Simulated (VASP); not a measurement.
# CdSe (Fm-3m) in VASP: further runs

CdSe is run at these levels: r2SCAN; tasks: single point.

Program: VASP 6.6.1. These are calculated values, not measurements. Logs are shortened: lines on timing, memory, paths and dates and some standing lists are left out, and cuts for length are marked.

## Step 1: The cell of the first run

The structure is cubic, space group Fm-3m (No. 225). The conventional cell has a = 5.448 Å, b = 5.448 Å, c = 5.448 Å, α = 90.00°, β = 90.00°, γ = 90.00°. Within 3.6 Å of Cd (site symmetry m-3m) lie 6 Se at 2.72 Å. Within 3.6 Å of Se (site symmetry m-3m) lie 6 Cd at 2.72 Å.

## Step 2: Single point, r2SCAN (volume scaled by 0.880)

Input file POSCAR:

```
CdSe
1.0
    0.0000000000      2.7241057973      2.7241057973
    2.7241057973      0.0000000000      2.7241057973
    2.7241057973      2.7241057973      0.0000000000
Cd Se
1 1
Direct
    0.0000000000      0.0000000000      0.0000000000
    0.5000000000      0.5000000000      0.5000000000
```

Input file INCAR.step1:

```
  PREC = Accurate
  ENCUT = 520
  ISMEAR = 0
  SIGMA = 0.05
  LREAL = F
  LASPH = T
  NELM = 60
  NBANDS = 16
  GGA = PE
  ALGO = Normal
  EDIFF = 1E-4
  LWAVE = T
  LCHARG = F
```

Input file INCAR.step2:

```
  PREC = Accurate
  ENCUT = 520
  EDIFF = 1E-6
  ISMEAR = 0
  SIGMA = 0.05
  LREAL = F
  LASPH = T
  NELM = 60
  ALGO = Normal
  ISIF = 2
  LWAVE = F
  LCHARG = F
  METAGGA = R2SCAN
  LMIXTAU = T
  NBANDS = 16
  ISTART = 1
```

Input file KPOINTS:

```
regular mesh
0
Gamma
  10 10 10
```

Potentials or basis: VASP PAW PBE potentials, release 64 (Cd, Se).

Launch:

```console
> cat potpaw_PBE.64/Cd/POTCAR potpaw_PBE.64/Se/POTCAR > POTCAR
> cp INCAR.step1 INCAR
> mpirun -np 1 vasp_std > vasp.out
> cp INCAR.step2 INCAR
> mpirun -np 1 vasp_std > vasp.out
```

OUTCAR:

```text
PREC = Accurate
   ENCUT = 520
   EDIFF = 1E-6
   ISMEAR = 0
   LREAL = F
   LASPH = T
   NELM = 60
   ISIF = 2
   METAGGA = R2SCAN
   ISTART = 1

 ion  position               nearest neighbor table
   1  0.000  0.000  0.000-   2 2.72   2 2.72   2 2.72   2 2.72   2 2.72   2 2.72
   2  0.500  0.500  0.500-   1 2.72   1 2.72   1 2.72   1 2.72   1 2.72   1 2.72

  LATTYP: Found a face centered cubic cell.
 ALAT       =     5.4482115946

  Lattice vectors:

 A1 = (   0.0000000000,   2.7241057973,   2.7241057973)
 A2 = (   2.7241057973,   0.0000000000,   2.7241057973)
 A3 = (   2.7241057973,   2.7241057973,   0.0000000000)

Analysis of symmetry for initial positions (statically):
=====================================================================
 Subroutine PRICEL returns:
 Original cell was already a primitive cell.

 Routine SETGRP: Setting up the symmetry group for a
 face centered cubic supercell.

 Subroutine GETGRP returns: Found 48 space group operations
 (whereof 48 operations were pure point group operations)
 out of a pool of 48 trial point group operations.

The static configuration has the point symmetry O_h .

Analysis of symmetry for dynamics (positions and initial velocities):
=====================================================================
 Subroutine PRICEL returns:
 Original cell was already a primitive cell.

 Routine SETGRP: Setting up the symmetry group for a
 face centered cubic supercell.

 Subroutine GETGRP returns: Found 48 space group operations
 (whereof 48 operations were pure point group operations)
 out of a pool of 48 trial point group operations.

The dynamic configuration has the point symmetry O_h .

 Subroutine INISYM returns: Found 48 space group operations
 (whereof 48 operations are pure point group operations),
 and found     1 'primitive' translations

----------------------------------------------------------------------------------------

                                     Primitive cell

  volume of cell :      40.4298

  direct lattice vectors                    reciprocal lattice vectors
     0.000000000  2.724105797  2.724105797    -0.183546469  0.183546469  0.183546469
     2.724105797  0.000000000  2.724105797     0.183546469 -0.183546469  0.183546469
     2.724105797  2.724105797  0.000000000     0.183546469  0.183546469 -0.183546469

  length of vectors
     3.852467364  3.852467364  3.852467364     0.317911810  0.317911810  0.317911810

  position of ions in fractional coordinates (direct lattice)
     0.000000000  0.000000000  0.000000000
     0.500000000  0.500000000  0.500000000

  ion indices of the primitive-cell ions
   primitive index   ion index
                 1           1
                 2           2

----------------------------------------------------------------------------------------

 KPOINTS: regular mesh

Automatic generation of k-mesh.
 Grid dimensions read from file:
 generate k-points for:   10   10   10

 Generating k-lattice:

  Cartesian coordinates                     Fractional coordinates (reciprocal lattice)
    -0.018354647  0.018354647  0.018354647     0.100000000  0.000000000  0.000000000
     0.018354647 -0.018354647  0.018354647     0.000000000  0.100000000  0.000000000
     0.018354647  0.018354647 -0.018354647     0.000000000  0.000000000  0.100000000

  Length of vectors
     0.031791181  0.031791181  0.031791181

  Shift w.r.t. Gamma in fractional coordinates (k-lattice)
     0.000000000  0.000000000  0.000000000

 Subroutine IBZKPT returns following result:
 ===========================================

 Found     47 irreducible k-points:

 Following reciprocal coordinates:
            Coordinates               Weight
  0.000000  0.000000  0.000000      1.000000
  0.100000  0.000000  0.000000      8.000000
  0.200000  0.000000  0.000000      8.000000
  0.300000  0.000000  0.000000      8.000000
  0.400000  0.000000  0.000000      8.000000
  0.500000  0.000000  0.000000      4.000000
[... 16 lines left out ...]
  0.300000  0.300000  0.000000      6.000000
  0.400000  0.300000  0.000000     24.000000
 [... further k-points ...]
   k-points           NKPTS =     47   k-points in BZ     NKDIM =     47   number of bands    NBANDS=     16
   number of dos      NEDOS =    301   number of ions     NIONS =      2
   total plane-waves  NPLWV =  27000
   dimension x,y,z NGX =    30 NGY =   30 NGZ =   30
   dimension x,y,z NGXF=    60 NGYF=   60 NGZF=   60
   ions per type =               1   1
   NGX,Y,Z   is equivalent  to a cutoff of  12.95, 12.95, 12.95 a.u.
   NGXF,Y,Z  is equivalent  to a cutoff of  25.89, 25.89, 25.89 a.u.
 SYSTEM =  unknown system
   PREC   = accura    normal or accurate (medium, high low for compatibility)
   ISTART =      1    job   : 0-new  1-cont  2-samecut
   ICHARG =      0    charge: 1-file 2-atom 10-const
   ISPIN  =      1    spin polarized calculation?
   LNONCOLLINEAR =      F non collinear calculations
   LSORBIT =      F    spin-orbit coupling
   LASPH  =      T    aspherical Exc in radial PAW
   ENCUT  =  520.0 eV  38.22 Ry    6.18 a.u.   7.16  7.16  7.16*2*pi/ulx,y,z
   NELM   =     60;   NELMIN=  2; NELMDL=  0     # of ELM steps
   EDIFF  = 0.1E-05   stopping-criterion for ELM
   LREAL  =      F    real-space projection
   EDIFFG = 0.1E-04   stopping-criterion for IOM
   NSW    =      0    number of steps for IOM
   IBRION =     -1    ionic relax: 0-MD 1-quasi-New 2-CG
   NFREE  =      0    steps in history (QN), initial steepest desc. (CG)
   ISIF   =      2    stress and relaxation
   ISYM   =      2    0-nonsym 1-usesym 2-fastsym
   POTIM  = 0.5000    time-step for ionic-motion
   TEBEG  =    0.0;   TEEND  =   0.0 temperature during run
   PSTRESS=    0.0 pullay stress
   NELECT =      18.0000    total number of electrons
   NUPDOWN=      -1.0000    fix difference up-down
   EMIN   =  10.00;   EMAX   =-10.00  energy-range for DOS
   EFERMI =   0.00;   METHOD = LEGACY
   ISMEAR =     0;   SIGMA  =   0.05  broadening in eV -4-tet -1-fermi 0-gaus
   EFERMI_NEDOS =   21; number of points for ismear=-14 and -15
   IALGO  =     38    algorithm
   IMIX   =      4    mixing-type and parameters
     AMIX     =   0.40;   BMIX     =  1.00
     AMIX_MAG =   1.60;   BMIX_MAG =  1.00
  volume/ion in A,a.u.               =      20.21       136.42
  Fermi-wavevector in a.u.,A,eV,Ry     =   1.250062  2.362275 21.261226  1.562656
  Thomas-Fermi vector in A             =   2.384074
   LORBIT       =      0    0 simple, 1 ext, 2 COOP (PROOUT), +10 PAW based schemes
   METAGGA = R2SCAN    functional components
   LHFCALC =     F    Hartree Fock is set to
   AEXX    =    0.0000 exact exchange contribution
   IVDW    =     0    specifies the selected vdW correction
   LEPSILON=     F    determine dielectric tensor
   LRPA    =     F    only Hartree local field effects (RPA)
 non-spin polarized calculation
 Gauss-broadening in eV      SIGMA  =   0.05
  energy-cutoff  :      520.00
  volume of cell :       40.43
 maximum number of plane-waves:      1106
 NGX is ok and might be reduce to    30
   NGX = 15   NGY = 15   NGZ = 15

 number of electron      18.0000004 magnetization

 Free energy of the ion-electron system (eV)
  ---------------------------------------------------
  ext. energy  EPLUGINS =         0.00000000
  ---------------------------------------------------
  free energy    TOTEN  =       -35.50170104 eV

  energy without entropy =      -35.50130175  energy(sigma->0) =      -35.50150140

 E-fermi :   3.6031     XC(G=0): -11.3516

 val. band max:        3.5612599270   @ k =  -0.2000   0.2000   0.0000
 cond. band min:       4.0430279823   @ k =   0.4000   0.4000   0.0000
 fundamental gap:      0.4817680553
 Fermi energy:         3.6031374815

 k-point     1 :       0.0000    0.0000    0.0000
  band No.  band energies     occupation
      1     -10.8895      2.00000
      2      -5.0057      2.00000
      3      -5.0057      2.00000
      4      -4.9812      2.00000
      5      -4.9812      2.00000
      6      -4.9812      2.00000
[... 8 lines left out ...]
     15      15.0423      0.00000
     16      15.0423      0.00000

 k-point     2 :       0.1000    0.0000    0.0000
  band No.  band energies     occupation
      1     -10.7894      2.00000
      2      -5.0423      2.00000
      3      -5.0423      2.00000
      4      -4.9932      2.00000
      5      -4.9633      2.00000
      6      -4.9633      2.00000
[... 8 lines left out ...]
     15      14.1057      0.00000
     16      14.5736      0.00000

 k-point     3 :       0.2000    0.0000    0.0000
  band No.  band energies     occupation
      1     -10.5068      2.00000
      2      -5.1411      2.00000
      3      -5.1411      2.00000
      4      -5.0347      2.00000
      5      -4.9103      2.00000
      6      -4.9103      2.00000
[... 8 lines left out ...]
     15      14.2556      0.00000
     16      14.2556      0.00000

 k-point     4 :       0.3000    0.0000    0.0000
  band No.  band energies     occupation
      1     -10.1039      2.00000
      2      -5.2588      2.00000
      3      -5.2588      2.00000
      4      -5.1205      2.00000
      5      -4.8431      2.00000
      6      -4.8431      2.00000
[... 8 lines left out ...]
     15      15.2636      0.00000
     16      15.2636      0.00000
[... 324 lines left out ...]
 k-point    22 :      -0.2000    0.2000    0.0000
  band No.  band energies     occupation
      1     -10.0271      2.00000
      2      -5.2995      2.00000
      3      -5.2348      2.00000
      4      -5.0376      2.00000
      5      -4.8703      2.00000
      6      -4.7688      2.00000
[... 8 lines left out ...]
     15      16.9964      0.00000
     16      17.8276      0.00000

 k-point    23 :       0.3000    0.3000    0.0000
  band No.  band energies     occupation
      1     -10.0672      2.00000
      2      -5.0918      2.00000
      3      -5.0898      2.00000
      4      -4.9290      2.00000
      5      -4.8200      2.00000
      6      -4.8200      2.00000
[... 8 lines left out ...]
     15      17.8169      0.00000
     16      19.7081      0.00000

 k-point    24 :       0.4000    0.3000    0.0000
  band No.  band energies     occupation
      1      -9.8956      2.00000
      2      -5.1088      2.00000
      3      -4.9717      2.00000
      4      -4.9099      2.00000
      5      -4.7569      2.00000
      6      -4.7208      2.00000
[... 8 lines left out ...]
     15      18.5983      0.00000
     16      19.7785      0.00000

 [... further k-points ...]

------------------------ aborting loop because EDIFF is reached ----------------------------------------

  FORCE on cell =-STRESS in cart. coord.  units (eV):
  Direction    XX          YY          ZZ          XY          YZ          ZX
  --------------------------------------------------------------------------------------
  -------------------------------------------------------------------------------------
  Total        3.2171917      3.2171917      3.2171917     -0.0000000      0.0000000     -0.0000000
  in kB      127.4927890    127.4927890    127.4927890     -0.0000000      0.0000000     -0.0000000
  external PRESSURE =     127.4927890 kB  Pullay stress =       0.0000000 kB

 VOLUME and BASIS-vectors are now :
 -----------------------------------------------------------------------------
  energy-cutoff  :      520.00
  volume of cell :       40.43
      direct lattice vectors                 reciprocal lattice vectors
     0.000000000  2.724105797  2.724105797    -0.183546469  0.183546469  0.183546469
     2.724105797  0.000000000  2.724105797     0.183546469 -0.183546469  0.183546469
     2.724105797  2.724105797  0.000000000     0.183546469  0.183546469 -0.183546469

 POSITION                                       TOTAL-FORCE (eV/Angst)
 -----------------------------------------------------------------------------------
      0.00000      0.00000      0.00000         0.000000      0.000000      0.000000
      2.72411      2.72411      2.72411        -0.000000     -0.000000     -0.000000
 -----------------------------------------------------------------------------------
    total drift:                               -0.000000      0.000000      0.000000

  FREE ENERGIE OF THE ION-ELECTRON SYSTEM (eV)
  ---------------------------------------------------
  free  energy   TOTEN  =       -35.5017010393 eV

  energy  without entropy=      -35.5013017533  energy(sigma->0) =      -35.50150140
```

Run time: 3.9 min. Hardware: 1 thread of Intel Xeon 8259CL, shared host; peak memory 0.19 GiB.

Results:

| Item | Value |
| --- | --- |
| Free energy | -35.5017 eV |
| Pressure | 12.7 GPa |
| Band gap on the k mesh | zero (band 9 reaches 3.56 eV, above the bottom of band 10 at 3.52 eV) |

Levels at points of the mesh, in eV from the Fermi level:
| k point | band 6 | band 7 | band 8 | band 9 | band 10 | band 11 | band 12 | band 13 |
| --- | --- | --- | --- | --- | --- | --- | --- | --- |
| (0.00, 0.00, 0.00) | -8.58 | -0.96 | -0.96 | -0.96 | 1.42 | 9.24 | 9.24 | 9.24 |
| (0.50, 0.00, 0.00) | -8.37 | -5.85 | -0.07 | -0.07 | 3.45 | 5.70 | 5.70 | 7.83 |
| (0.50, 0.50, 0.00) | -7.46 | -5.29 | -2.78 | -2.78 | -0.09 | 5.62 | 11.75 | 12.39 |

Caveat: the PAW data sets were made with another functional, which shifts forces and pressure a little.

## Step 3: Single point, r2SCAN (volume scaled by 0.920)

Input file POSCAR:

```
CdSe
1.0
    0.0000000000      2.7647700879      2.7647700879
    2.7647700879      0.0000000000      2.7647700879
    2.7647700879      2.7647700879      0.0000000000
Cd Se
1 1
Direct
    0.0000000000      0.0000000000      0.0000000000
    0.5000000000      0.5000000000      0.5000000000
```

Input file INCAR.step1:

```
SYSTEM = CdSe
  ALGO = Normal
  EDIFF = 1E-4
  ENCUT = 520
  GGA = PE
  ISMEAR = 0
  LASPH = .True.
  LCHARG = .False.
  LREAL = .False.
  LWAVE = .True.
  NBANDS = 16
  NELM = 60
  PREC = Accurate
  SIGMA = 0.05
```

Input file INCAR.step2:

```
SYSTEM = CdSe
  ALGO = Normal
  EDIFF = 1E-6
  ENCUT = 520
  ISIF = 2
  ISMEAR = 0
  ISTART = 1
  LASPH = .True.
  LCHARG = .False.
  LMIXTAU = .True.
  LREAL = .False.
  LWAVE = .False.
  METAGGA = R2SCAN
  NBANDS = 16
  NELM = 60
  PREC = Accurate
  SIGMA = 0.05
```

Input file KPOINTS:

```
k-points
0
Gamma
  10 10 10
  0 0 0
```

Potentials or basis: VASP PAW PBE potentials, release 64 (Cd, Se).

Launch:

```console
> cat potpaw_PBE.64/Cd/POTCAR potpaw_PBE.64/Se/POTCAR > POTCAR
> cp INCAR.step1 INCAR
> mpirun -np 1 vasp_std > vasp.out
> cp INCAR.step2 INCAR
> mpirun -np 1 vasp_std > vasp.out
```

It took 4.2 min on 1 thread of Intel Xeon 8259CL, shared host; peak memory 0.19 GiB.

The run converged. Its results:

- Free energy: -35.6177 eV
- Pressure: 7.6 GPa
- Band gap on the k mesh: zero (band 9 reaches 3.09 eV, above the bottom of band 10 at 3.07 eV)

Levels at points of the mesh, in eV from the Fermi level:
```
           k point  band 7  band 8  band 9  band 10  band 11  band 12
(0.00, 0.00, 0.00)   -0.86   -0.86   -0.86     1.19     9.21     9.21
(0.50, 0.00, 0.00)   -5.60   -0.07   -0.07     3.49     5.74     5.74
(0.50, 0.50, 0.00)   -4.95   -2.57   -2.57    -0.06     5.69    11.40
```

Caveat: the PAW data sets were made with another functional, which shifts forces and pressure a little.

(Continued in part 2 of 3.)
